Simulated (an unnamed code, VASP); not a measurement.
**OsBrCl: VASP beside the unnamed code**

File POSCAR:

```
OsBrCl
1.0
    3.5406920211      0.0000000000      0.0000000000
   -1.7703460106      3.0663292372      0.0000000000
    0.0000000000      0.0000000000     30.3612913624
Os Cl Br
1 1 1
Direct
    0.3333333333      0.6666666667      0.2897904375
    0.6666666667      0.3333333333      0.3504258588
    0.6666666667      0.3333333333      0.2490739410
```

Contents of INCAR.step1:

```
SYSTEM = OsBrCl
  PREC = Accurate
  ENCUT = 460
  ISMEAR = 0
  SIGMA = 0.01
  LREAL = .FALSE.
  LASPH = .TRUE.
  NELM = 120
  LDIPOL = .TRUE.
  IDIPOL = 3
  DIPOL = 0.5 0.5 0.296
  NBANDS = 22
  GGA = PE
  ALGO = Normal
  EDIFF = 1E-5
  LWAVE = .TRUE.
  LCHARG = .FALSE.
  GGA_COMPAT = .FALSE.
  NELMDL = -8
```

INCAR.step2

```
SYSTEM = OsBrCl
  PREC = Accurate
  ENCUT = 460
  EDIFF = 1E-6
  ISMEAR = 0
  SIGMA = 0.01
  LREAL = .FALSE.
  LASPH = .TRUE.
  NELM = 120
  ALGO = Normal
  ISIF = 2
  LWAVE = .FALSE.
  LCHARG = .FALSE.
  LDIPOL = .TRUE.
  IDIPOL = 3
  DIPOL = 0.5 0.5 0.296
  METAGGA = R2SCAN
  LMIXTAU = .TRUE.
  NBANDS = 22
  ISTART = 1
  GGA_COMPAT = .FALSE.
```

The input KPOINTS:

```
regular mesh
0
G
  12 12 1
  0 0 0
```

Input for the unnamed code:

```yaml
crystal:
  lattice:
    - [3.5406920211, 0.0, 0.0]
    - [-1.7703460106, 3.0663292372, 0.0]
    - [0.0, 0.0, 30.3612913624]
  atoms:
    - { symbol: Os, position: [0.3333333333, 0.6666666667, 0.2897904375] }
    - { symbol: Cl, position: [0.6666666667, 0.3333333333, 0.3504258588] }
    - { symbol: Br, position: [0.6666666667, 0.3333333333, 0.249073941] }
  periodic: [true, true, false]
kpoints:
  mp_grid: { grid: [12, 12, 1] }
  band_path:
    path:
      - [0.0, 0.0, 0.0]
      - [0.5, 0.0, 0.0]
      - [0.3333333333, 0.3333333333, 0.0]
      - [0.0, 0.5, 0.0]
      - [0.45, 0.1, 0.0]
    npoints: 1
hamiltonian:
  xc: r2scan
scf:
  occupations: { method: fixed }
  n_extra_bands: 4
output:
  forces: true
  stress: true
  eigenvalues: true
```

Alike in both runs: task single point; functional r2SCAN; k mesh 12 × 12 × 1; no spin polarisation.

|  | VASP | unnamed code |
| --- | --- | --- |
| version | VASP 6.6.1 | unnamed code |
| potentials or method | VASP PAW PBE potentials, release 64 (Os_sv_GW, Cl, Br) | plane waves, PAW |
| plane-wave cutoff (eV) | 460 | 500 |
| occupations | gaussian, width 0.01 eV | fixed |
| valence electrons in the cell | 30 | 30 |

VASP gave:

- gap on the k mesh at the Fermi level (eV): 0.63
- rms of the force components (eV/Å): 0.013

**Question.** Which values does the unnamed code return?

**Answer.** gap on the k mesh at the Fermi level (eV): 0.62; rms of the force components (eV/Å): 0.001.

VASP's potentials were made for PBE, not for r2SCAN. Atom by atom the forces differ by 0.013 eV/Å (rms over components).

Spin-orbit coupling is off throughout.

How long it took:

|  | VASP | unnamed code |
| --- | --- | --- |
| wall time | not given | 41 s |
| run on | 1 core | 2 threads |
| processor | Intel Xeon Platinum 8488C (Sapphire Rapids) | Arm Neoverse N1 |
| launch command | `mpirun -np 1 vasp_std > vasp.out` | `dft run input.yaml --threads 2 --pin off --max-ram 2764MiB --backend cpu --events-out ev --progress --plain --runs-dir out` |

Each time is that of a single run on a shared host, so it is rough. A run may also have computed things that aren't shown. The unnamed code was a development build. These times show the scale of the cost.
